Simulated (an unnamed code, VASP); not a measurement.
**Two plane-wave programs on ScAl3**

```
CELL_PARAMETERS angstrom
-2.00268 2.00268 4.37958
2.00268 -2.00268 4.37958
2.00268 2.00268 -4.37958
ATOMIC_POSITIONS crystal
Sc 0.00000 0.00000 0.00000
Al 0.75000 0.25000 0.50000
Al 0.25000 0.75000 0.50000
Al 0.50000 0.50000 0.00000
```

Alike in both runs: functional r2SCAN; k mesh 16 × 16 × 16; occupations gaussian, width 0.1 eV; no spin polarisation.

The unnamed code relaxed the structure, and its values are those at the end. VASP's run is a single point on that final structure, the one shown.

|  | VASP | unnamed code |
| --- | --- | --- |
| version | VASP 6.6.1 | unnamed code |
| potentials or method | VASP PAW PBE potentials, release 64 (Sc_sv, Al) | scalar-relativistic, plane waves, PAW |
| plane-wave cutoff (eV) | 520 | 500 |
| valence electrons in the cell | 20 | 20 |

|  | VASP | unnamed code | unnamed code less VASP |
| --- | --- | --- | --- |
| gap on the k mesh at the Fermi level (eV) | none | none | - |
| pressure (GPa) | 0.0 | 0.0 | 0.00 |

VASP's potentials were made for PBE, not for r2SCAN. A gap of «none» marks a metal or a gap that the smearing closes.

Cost of the runs:

|  | unnamed code | VASP |
| --- | --- | --- |
| wall time | 219 s | not given |
| run on | 1 thread | 1 core |
| processor | Arm Neoverse V2 | Intel Xeon 8259CL |
| launch command | `dft run input.yaml --threads 1 --pin off --max-ram 3072MiB --backend cpu --events-out ev --progress --plain --runs-dir out` | `mpirun -np 1 vasp_std > vasp.out` |

Each run was timed once on a host shared with other jobs, which can slow it. The unnamed code's time covers its whole relaxation, of 5 steps. The unnamed code was a development build.
